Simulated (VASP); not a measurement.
# Hf8HO16 (a cell with a defect) in VASP: notebook, part 2 of 2

VASP 6.6.1. Earlier steps stand in the parts before.

## (4) Single point, PBE

File INCAR:

```
SYSTEM = Hf8HO16
PREC     = Accurate       ! precision mode
ENCUT    = 520            ! plane-wave cutoff, eV
EDIFF    = 1E-6           ! SCF threshold, eV
ISMEAR   = -1             ! smearing method
SIGMA    = 0.01           ! smearing width, eV
LREAL    = .False.        ! projectors in reciprocal space
LASPH    = .True.         ! aspherical terms in the spheres
NELM     = 120            ! most SCF steps
ALGO     = Normal         ! electronic algorithm
ISIF     = 2              ! what is computed and relaxed
LWAVE    = .False.        ! write WAVECAR
LCHARG   = .False.        ! write CHGCAR
GGA      = PE             ! functional
NBANDS   = 106            ! bands
NELECT   = 178.0        
GGA_COMPAT= .False.
```

File KPOINTS:

```
regular mesh
0
Gamma
  1 1 1
  0 0 0
```

File POSCAR:

```
Hf8HO16
1.0
   -3.6047748000      3.6047748000      5.2647067900
    3.6047748000     -3.6047748000      5.2647067900
    3.6047748000      3.6047748000     -5.2647067900
Hf O H
8 16 1
Direct
    0.0308305632      0.0690780288      0.5685660308
    0.0331319829      0.5133010908      0.0759419146
    0.5277123082      0.0177668603      0.0732851606
    0.5313556352      0.5623857290      0.5575861493
    0.0107112191      0.0142282210      0.0499079721
    0.0525747666      0.5482612100      0.5375980769
    0.5488479292      0.0466569185      0.5655652886
    0.5008880262      0.5274074360      0.0573593391
    0.1228058616      0.4197152552      0.8068289037
   -0.0154372838      0.8218756324      0.1742004799
    0.5049174263      0.3290243302      0.1889901694
    0.6134271207      0.9176100617      0.8016273305
    0.3564206517      0.1917414324      0.6804382066
    0.3967154992      0.6811107963      0.3009228205
    0.8907262184      0.1893084766      0.3024876894
    0.8559944382      0.6895386862      0.6665455218
    0.1873741528      0.3515699855      0.2757714573
    0.1859020641      0.9302382984      0.7624386134
    0.6775585500      0.3680983030      0.6715927164
    0.6832011984      0.8847875777      0.2979324811
    0.3258413617     -0.0166274660      0.1927515694
    0.4012729613      0.6288631842      0.7918898290
    0.8943908599      0.1339715128      0.7983928705
    0.8082501329      0.4823250571      0.1621334293
    0.1837327263     -0.3066515829     -0.5521254754
```

Potentials or basis: VASP PAW PBE potentials, release 64 (Hf_pv, O, H).

Started as:

```console
cat potpaw_PBE.64/Hf_pv/POTCAR potpaw_PBE.64/O/POTCAR potpaw_PBE.64/H/POTCAR > POTCAR
mpirun -np 1 vasp_gam > vasp.out
```

OUTCAR:

```text
SYSTEM = Hf8HO16
   PREC = Accurate
   ENCUT = 520
   EDIFF = 1E-6
   ISMEAR = -1
   LREAL = .False.
   LASPH = .True.
   NELM = 120
   ISIF = 2
   GGA = PE
   NELECT = 178.0

 ion  position               nearest neighbor table
   1  0.031  0.069  0.569-  18 2.02   9 2.09  20 2.12  13 2.13  23 2.22  15 2.30  10 2.32   8 3.40
                             3 3.43   2 3.45   7 3.53   5 3.53   6 3.65   6 3.71   7 3.81   2 3.81
   2  0.033  0.513  0.076-  25 1.91  10 2.07  24 2.10   9 2.17  17 2.20  14 2.22  23 2.26  19 2.38
                             6 3.18   4 3.38   1 3.45   7 3.49   8 3.51   5 3.57   5 3.77   1 3.81
   3  0.528  0.018  0.073-  11 2.02  18 2.14  20 2.15  21 2.15  12 2.16  15 2.21  22 2.32   7 3.42
                             1 3.43   6 3.48   4 3.54   8 3.54   5 3.63   5 3.70   4 3.72   8 3.79
[... 354 lines left out ...]
  external PRESSURE =      42.8647617 kB  Pullay stress =       0.0000000 kB

 VOLUME and BASIS-vectors are now :
 -----------------------------------------------------------------------------
  energy-cutoff  :      520.00
  volume of cell :      273.65
      direct lattice vectors                 reciprocal lattice vectors
    -3.604774800  3.604774800  5.264706790     0.000000000  0.138704920  0.094972051
     3.604774800 -3.604774800  5.264706790     0.138704920  0.000000000  0.094972051
     3.604774800  3.604774800 -5.264706790     0.138704920  0.138704920  0.000000000

 POSITION                                       TOTAL-FORCE (eV/Angst)
 -----------------------------------------------------------------------------------
      2.18743      1.91168     -2.46734         0.043211      0.008872      0.029183
      2.00465     -1.45715      2.47700        -0.002078      0.024855     -0.052553
     -1.57406      2.10242      2.48596         0.017498     -0.037867     -0.043094
      2.12183      1.89812      2.82270        -0.019829     -0.029121      0.038221
      0.19258      0.16723     -0.13145         0.010147      0.015231      0.008210
      3.72476      0.15108      0.33293        -0.019318     -0.020763      0.029146
[... 17 lines left out ...]
     -0.59043      1.75934      5.94091         0.041150      0.018057      0.041925
      3.45154     -0.22256      2.25965        -0.005088     -0.000892     -0.020589
 -----------------------------------------------------------------------------------
    total drift:                                0.000252      0.000224     -0.000241

  FREE ENERGIE OF THE ION-ELECTRON SYSTEM (eV)
  ---------------------------------------------------
  free  energy   TOTEN  =      -238.4291702136 eV

  energy  without entropy=     -238.4291702136  energy(sigma->0) =     -238.42917021
```

OSZICAR:

```text
N       E                     dE             d eps       ncg     rms          rms(c)
DAV:   1     0.166322320876E+04    0.16632E+04   -0.11922E+05   212   0.177E+03
DAV:   2    -0.153430226066E+03   -0.18167E+04   -0.17526E+04   286   0.471E+02
DAV:   3    -0.280975154442E+03   -0.12754E+03   -0.12679E+03   240   0.113E+02
DAV:   4    -0.283516705697E+03   -0.25416E+01   -0.25323E+01   248   0.175E+01
DAV:   5    -0.283565916485E+03   -0.49211E-01   -0.49151E-01   248   0.224E+00    0.146E+02
DAV:   6    -0.239263490493E+03    0.44302E+02   -0.25063E+02   222   0.445E+01    0.126E+02
DAV:   7    -0.238541765971E+03    0.72172E+00   -0.12678E+01   248   0.129E+01    0.762E+01
DAV:   8    -0.238531246124E+03    0.10520E-01   -0.18092E+00   240   0.485E+00    0.155E+01
DAV:   9    -0.238430440658E+03    0.10081E+00   -0.47178E-01   232   0.248E+00    0.531E+00
DAV:  10    -0.238428689726E+03    0.17509E-02   -0.36410E-02   256   0.648E-01    0.147E+00
DAV:  11    -0.238428808491E+03   -0.11876E-03   -0.72110E-03   248   0.364E-01    0.651E-01
DAV:  12    -0.238429070992E+03   -0.26250E-03   -0.16148E-03   272   0.154E-01    0.120E-01
DAV:  13    -0.238429131475E+03   -0.60483E-04   -0.41383E-04   256   0.734E-02    0.817E-02
DAV:  14    -0.238429161407E+03   -0.29932E-04   -0.36865E-05   240   0.250E-02    0.361E-02
DAV:  15    -0.238429170277E+03   -0.88699E-05   -0.14973E-05   216   0.140E-02    0.254E-02
DAV:  16    -0.238429170214E+03    0.63341E-07   -0.13623E-06   160   0.592E-03
   1 F= -.23842917E+03 E0= -.23842917E+03  d E =-.412970E-12
```

Wall time 50 s (1 thread of Intel Xeon 8481C, shared host); peak memory 0.42 GiB.

Results:

```
Free energy   : -238.4292 eV
Largest force : 0.090 eV/Å
```

Forces in eV/Å, atoms in the order of the input:
```
Hf   0.043  0.009  0.029
Hf  -0.002  0.025 -0.053
Hf   0.017 -0.038 -0.043
Hf  -0.020 -0.029  0.038
Hf   0.010  0.015  0.008
Hf  -0.019 -0.021  0.029
Hf  -0.004 -0.015  0.047
Hf   0.011  0.019 -0.065
O   -0.032  0.068 -0.049
O   -0.032  0.023  0.044
O   -0.017  0.006  0.019
O   -0.039  0.017 -0.025
O   -0.013  0.020 -0.020
O   -0.031  0.031  0.001
O   -0.010  0.022 -0.009
O    0.008  0.019 -0.024
O    0.022 -0.025  0.008
O   -0.027 -0.008  0.034
O    0.016 -0.053 -0.030
O    0.017 -0.022  0.034
O    0.040  0.001  0.030
O    0.013 -0.045 -0.008
O    0.013 -0.037 -0.018
O    0.041  0.018  0.042
H   -0.005 -0.001 -0.021
```

Caveat: the k points lie up to 1.06 Å⁻¹ apart, too coarse for converged energies, forces and pressures; the cell carries a net charge on a neutralising background, which shifts energy and pressure; the cell is charged against a uniform background, so pressure and absolute levels hang on convention; spin-orbit coupling is left out, which moves the levels of the heavy elements.

## (5) Single point, PBE

File INCAR:

```
SYSTEM = Hf8HO16
  ALGO = Normal
  EDIFF = 1E-6
  ENCUT = 520
  GGA = PE
  GGA_COMPAT = .FALSE.
  ISIF = 2
  ISMEAR = -1
  LASPH = .TRUE.
  LCHARG = .FALSE.
  LREAL = .FALSE.
  LWAVE = .FALSE.
  NBANDS = 106
  NELECT = 176.0
  NELM = 120
  PREC = Accurate
  SIGMA = 0.01
```

File KPOINTS:

```
k-points
0
G
  1 1 1
  0 0 0
```

File POSCAR:

```
Hf8HO16
1.0
   -3.6047748000      3.6047748000      5.2647067900
    3.6047748000     -3.6047748000      5.2647067900
    3.6047748000      3.6047748000     -5.2647067900
Hf O H
8 16 1
Direct
    0.0150438749     -0.0050989923      0.5462611700
    0.0207737396      0.5604700058      0.0448165306
    0.5328445980      0.0423684662      0.0448061277
    0.5288076956      0.5001355854      0.5644262438
    0.0456164537      0.0173385429      0.0429759163
    0.0024867115      0.5106570138      0.5458830604
    0.4994047886      0.0139365979      0.5477774922
    0.5523915734      0.5291744503      0.0499192072
   -0.0309760735      0.3004848544      0.6487559223
    0.1169050854      0.9105696439      0.2888504991
    0.6073322088      0.4086320015      0.2860057999
    0.4769415010      0.8029285779      0.6559266892
    0.3763797229      0.1706843491      0.7886946225
    0.3431693604      0.6704975752      0.1461232752
    0.8549868575      0.1846534430      0.1545125648
    0.8799600039      0.6693074549      0.7922239692
    0.1814335385      0.3446827101      0.1407806391
    0.1718796751      0.8786615523      0.7920704228
    0.6733825786      0.3751853098      0.7912863239
    0.6818726026      0.8421435022      0.1466972361
    0.4079845796      0.1192256258      0.2904547602
    0.3053632600      0.4725666315      0.6503015112
    0.8021955323     -0.0341042831      0.6480275827
    0.9145336995      0.6143658499      0.2889108357
    0.2926336574      0.3418947097      0.1023878107
```

Started as:

```console
cat potpaw_PBE.64/Hf_pv/POTCAR potpaw_PBE.64/O/POTCAR potpaw_PBE.64/H/POTCAR > POTCAR
mpirun -np 1 vasp_gam > vasp.out
```

It took 58 s on 1 thread of Intel Xeon 8481C, shared host; peak memory 0.42 GiB.

Results (log left out):

| Property | Result |
| --- | --- |
| Free energy | -250.7125 eV |
| Largest force | 0.135 eV/Å |

Forces on the atoms (eV/Å):
```
Hf  -0.015  0.002 -0.037
Hf   0.025 -0.036  0.049
Hf  -0.019 -0.007  0.028
Hf   0.020  0.053 -0.043
Hf  -0.027  0.022  0.001
Hf  -0.004  0.016 -0.040
Hf   0.014  0.004 -0.037
Hf  -0.005  0.002  0.047
O   -0.036  0.022  0.047
O   -0.042  0.012 -0.015
O   -0.027  0.013 -0.009
O   -0.013  0.027  0.042
O   -0.022  0.023  0.014
O   -0.025  0.023 -0.039
O   -0.021  0.036 -0.040
O   -0.006  0.036 -0.012
O    0.067 -0.057 -0.102
O    0.031 -0.024  0.015
O    0.034 -0.038  0.036
O    0.029 -0.032 -0.042
O    0.024 -0.019 -0.019
O    0.018 -0.029  0.044
O    0.025 -0.034  0.042
O    0.024 -0.037 -0.005
H   -0.048  0.024  0.075
```

Levels at points of the mesh, in eV from the Fermi level:
```csv
k point,band 86,band 87,band 88,band 89,band 90,band 91
"(0.00, 0.00, 0.00)",-0.70,-0.49,-0.29,4.25,4.44,4.51
```

Caveat: the k points lie up to 1.06 Å⁻¹ apart, too coarse for converged energies, forces and pressures; the cell carries a net charge on a neutralising background, which shifts energy and pressure; the cell is charged against a uniform background, so pressure and absolute levels hang on convention; spin-orbit coupling is left out, which moves the levels of the heavy elements.

## (6) Single point, PBE

File INCAR:

```
SYSTEM = Hf8HO16
PREC = Accurate ; ENCUT = 520
EDIFF = 1E-6 ; ISMEAR = -1
SIGMA = 0.01 ; LREAL = .False.
LASPH = .True. ; NELM = 120
ALGO = Normal ; ISIF = 2
LWAVE = .False. ; LCHARG = .False.
GGA = PE ; NELECT = 178.0
NBANDS = 106 ; GGA_COMPAT = .False.
```

File KPOINTS:

```
Automatic mesh
0
Gamma
  1 1 1
  0 0 0
```

File POSCAR:

```
Hf8HO16
1.0
   -3.6047748000      3.6047748000      5.2647067900
    3.6047748000     -3.6047748000      5.2647067900
    3.6047748000      3.6047748000     -5.2647067900
Hf O H
8 16 1
Direct
    0.0219682181      0.0528554436      0.5510620982
    0.0205910263      0.5095657084      0.0639550861
    0.4499069014      0.0138251236     -0.0160954548
    0.5401481657      0.5655439304      0.5679859003
    0.0065598599      0.0267189797      0.0532987243
    0.0223996286      0.5181196941      0.5295203504
    0.5491481004      0.0382213204      0.5498813030
    0.4947202793      0.5297522623      0.0525817614
    0.1112838966      0.4157692876      0.7969569984
   -0.0155324282      0.8107009398      0.1571266843
    0.5697260214      0.3533346531      0.2513867433
    0.6215627165      0.9171731935      0.8011132332
    0.3629901341      0.1781202201      0.6871083570
    0.3827910831      0.6749232105      0.2948197388
    0.9179508951      0.1746995686      0.3109007116
    0.8733109053      0.7105370450      0.6895017189
    0.1862621579      0.3787627068      0.2858252083
    0.1611834646      0.8081528403      0.5895593173
    0.6753412790      0.3665976037      0.6763738769
    0.6778152113      0.8687593423      0.2918727401
    0.3161915469     -0.0143907075      0.1649298577
    0.3912990799      0.6179312546      0.7861923413
    0.8881653599      0.1244844160      0.7874746379
    0.8001161755      0.4666369084      0.1467504053
    0.2284174235      0.1543735538     -0.0799824133
```

Potentials or basis: VASP PAW PBE potentials, release 64 (Hf_pv, O, H).

Started as:

```console
cat potpaw_PBE.64/Hf_pv/POTCAR potpaw_PBE.64/O/POTCAR potpaw_PBE.64/H/POTCAR > POTCAR
mpirun -np 1 vasp_gam > vasp.out
```

Run time: 49 s. Hardware: 1 thread of Intel Xeon 8481C, shared host; peak memory 0.42 GiB.

It converged, with:

```yaml
Free_energy: -238.2142 eV
Largest_force: 0.108 eV/Å
```

Forces in eV/Å, atoms in the order of the input:
```
Hf   0.000 -0.013  0.042
Hf   0.006  0.006 -0.041
Hf  -0.012 -0.044 -0.029
Hf  -0.032 -0.004  0.052
Hf  -0.004 -0.018 -0.055
Hf  -0.006 -0.015  0.020
Hf   0.013  0.042  0.055
Hf   0.026  0.000  0.016
O   -0.031  0.034 -0.025
O   -0.041  0.024  0.024
O   -0.011 -0.058 -0.034
O   -0.039 -0.007 -0.027
O   -0.014  0.010 -0.019
O   -0.030  0.021  0.016
O   -0.005  0.070  0.082
O   -0.006  0.035 -0.019
O    0.007 -0.040  0.012
O    0.086  0.023 -0.042
O    0.015 -0.032 -0.027
O    0.009  0.058 -0.046
O    0.035 -0.052  0.029
O    0.011 -0.010 -0.024
O    0.009 -0.035 -0.023
O    0.036  0.004  0.051
H   -0.020  0.002  0.013
```

Levels at points of the mesh, in eV from the Fermi level:
```csv
k point,band 86,band 87,band 88,band 89,band 90,band 91,band 92,band 93
"(0.00, 0.00, 0.00)",-0.90,-0.79,-0.70,-0.33,3.81,3.87,4.11,4.18
```

Caveat: the k points lie up to 1.06 Å⁻¹ apart, too coarse for converged energies, forces and pressures; the cell carries a net charge on a neutralising background, which shifts energy and pressure; the cell is charged against a uniform background, so pressure and absolute levels hang on convention; spin-orbit coupling is left out, which moves the levels of the heavy elements.

## (7) Single point, PBE

File INCAR:

```
PREC     = Accurate       # precision mode
ENCUT    = 520            # plane-wave cutoff, eV
EDIFF    = 1E-6           # SCF threshold, eV
ISMEAR   = -1             # smearing method
SIGMA    = 0.01           # smearing width, eV
LREAL    = False          # projectors in reciprocal space
LASPH    = True           # aspherical terms in the spheres
NELM     = 120            # most SCF steps
ALGO     = Normal         # electronic algorithm
ISIF     = 2              # what is computed and relaxed
LWAVE    = False          # write WAVECAR
LCHARG   = False          # write CHGCAR
GGA      = PE             # functional
NBANDS   = 106            # bands
NELECT   = 176.0        
GGA_COMPAT= False
```

File KPOINTS:

```
regular mesh
0
Gamma
  1 1 1
```

File POSCAR:

```
Hf8HO16
1.0
   -3.6047748000      3.6047748000      5.2647067900
    3.6047748000     -3.6047748000      5.2647067900
    3.6047748000      3.6047748000     -5.2647067900
Hf O H
8 16 1
Direct
    0.0172178416     -0.0017185702      0.5502994251
    0.0112940749      0.5648315664      0.0452732859
    0.5326105726      0.0461062561      0.0493019703
    0.5333828716      0.4938626497      0.5689624495
    0.0500655064      0.0236026883      0.0463675290
    0.0034714640      0.5110647539      0.5456439332
    0.5001514972      0.0072463648      0.5493194748
    0.5495271422      0.5254605903      0.0490928032
   -0.0353733464      0.2992768237      0.6436106633
    0.1158589733      0.9139045267      0.2893211249
    0.6126526960      0.4106818267      0.2920635985
    0.4722790043      0.7906918216      0.6416826649
    0.3794194161      0.1652434848      0.7891488811
    0.3420937610      0.6662592262      0.1495340291
    0.8499233877      0.1801662922      0.1473522008
    0.8814155111      0.6728887537      0.7956158593
    0.1796958740      0.3619902021      0.1594754269
    0.1745352706      0.8771672353      0.7938110309
    0.6748557599      0.3708050047      0.7950517464
    0.6763367437      0.8371974166      0.1412208885
    0.4113310840      0.1201052632      0.2936512150
    0.3054143340      0.4654409742      0.6506725469
    0.8083930126     -0.0285899246      0.6558676009
    0.9114112640      0.6188271059      0.2925453207
    0.3042603313      0.4578064003      0.1964622034
```

Started as:

```console
cat potpaw_PBE.64/Hf_pv/POTCAR potpaw_PBE.64/O/POTCAR potpaw_PBE.64/H/POTCAR > POTCAR
mpirun -np 1 vasp_gam > vasp.out
```

Wall time 52 s (1 thread of Intel Xeon 8481C, shared host); peak memory 0.42 GiB.

It converged, with:

```yaml
Free_energy: -250.2921 eV
Largest_force: 1.136 eV/Å
```

Forces on the atoms (eV/Å):
```
Hf   0.016  0.009 -0.060
Hf   0.107 -0.014 -0.047
Hf  -0.030 -0.023  0.030
Hf   0.138 -0.061 -0.065
Hf  -0.040  0.012 -0.023
Hf   0.015  0.012 -0.062
Hf   0.080  0.014 -0.041
Hf  -0.006  0.022  0.069
O   -0.013  0.043  0.035
O   -0.033  0.037 -0.044
O    0.017 -0.025 -0.043
O    0.202  0.149  0.077
O    0.033  0.008  0.013
O   -0.017  0.119 -0.148
O    0.044  0.065 -0.015
O    0.003  0.050 -0.058
O    0.070 -0.015 -0.184
O    0.056 -0.037 -0.003
O    0.076 -0.078  0.064
O    0.052 -0.029 -0.042
O    0.043 -0.051 -0.037
O    0.102 -0.015  0.020
O    0.031 -0.036  0.023
O    0.031 -0.042 -0.028
H   -0.976 -0.115  0.570
```

Levels at points of the mesh, in eV from the Fermi level:
```
           k point  band 84  band 85  band 86  band 87  band 88  band 89  band 90  band 91  band 92  band 93
(0.00, 0.00, 0.00)    -1.07    -0.99    -0.67    -0.55    -0.29     4.17     4.39     4.59     4.61     4.70
```

Caveat: the k points lie up to 1.06 Å⁻¹ apart, too coarse for converged energies, forces and pressures; the cell carries a net charge on a neutralising background, which shifts energy and pressure; the cell is charged against a uniform background, so pressure and absolute levels hang on convention; spin-orbit coupling is left out, which moves the levels of the heavy elements.
